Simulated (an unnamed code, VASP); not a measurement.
## Sb3Se in VASP and in the unnamed code

```
Sb Se
1.0
     7.68535    0.00000    0.00000
    -3.84268    6.65571    0.00000
     0.00000    0.00000    6.17985
Sb Se
6 2
Direct
  0.33431 0.16716 0.75000
  0.83284 0.16716 0.75000
  0.83284 0.66569 0.75000
  0.66569 0.83284 0.25000
  0.16716 0.83284 0.25000
  0.16716 0.33431 0.25000
  0.66667 0.33333 0.25000
  0.33333 0.66667 0.75000
```

Change from the starting cell: species swapped into the DyY3 type (P6_3/mmc, No. 194).

Alike in both runs: task relaxation of cell and atoms; functional PBE; k mesh 3 × 3 × 4; occupations gaussian, width 0.1 eV; no spin polarisation.

|  | VASP | unnamed code |
| --- | --- | --- |
| version | VASP 6.6.1 | unnamed code |
| potentials or method | VASP PAW PBE potentials, release 64 (Sb, Se), cutoff 600 eV | scalar-relativistic, plane waves, PAW |
| valence electrons in the cell | 42 | 122 |

```tsv
	VASP	unnamed code	unnamed code less VASP
gap on the k mesh at the Fermi level, each at its own relaxed structure (eV)	none	none	-
relaxed volume (Å³/atom)	25.73	25.85	+0.124
relaxed cell length with the largest relative difference (Å)	5.384	5.403	+0.0189
```

A gap of «none» marks a metal or a gap that the smearing closes. VASP's potentials hold 42 valence electrons a cell and the unnamed code's 122, so a difference there can come from the potentials and not from the codes.

Neither program's run includes spin-orbit coupling. Noted on VASP's run: the volume moved by over 15 %.

Time and hardware:

|  | VASP | unnamed code |
| --- | --- | --- |
| wall time | not given | 184 s |
| run on | 1 core | 1 thread |
| processor | Intel Xeon 6975P-C (Granite Rapids) | Arm Neoverse V1 |
| launch command | `mpirun -np 1 vasp_std > vasp.out` | `dft run input.yaml --threads 1 --pin off --max-ram 2560MiB --backend cpu --events-out ev --progress --plain --runs-dir out` |

Each run was timed once on a host shared with other jobs, which can slow it. The unnamed code's time covers its whole relaxation, of 11 steps. The unnamed code was a development build. These times show the scale of the cost.
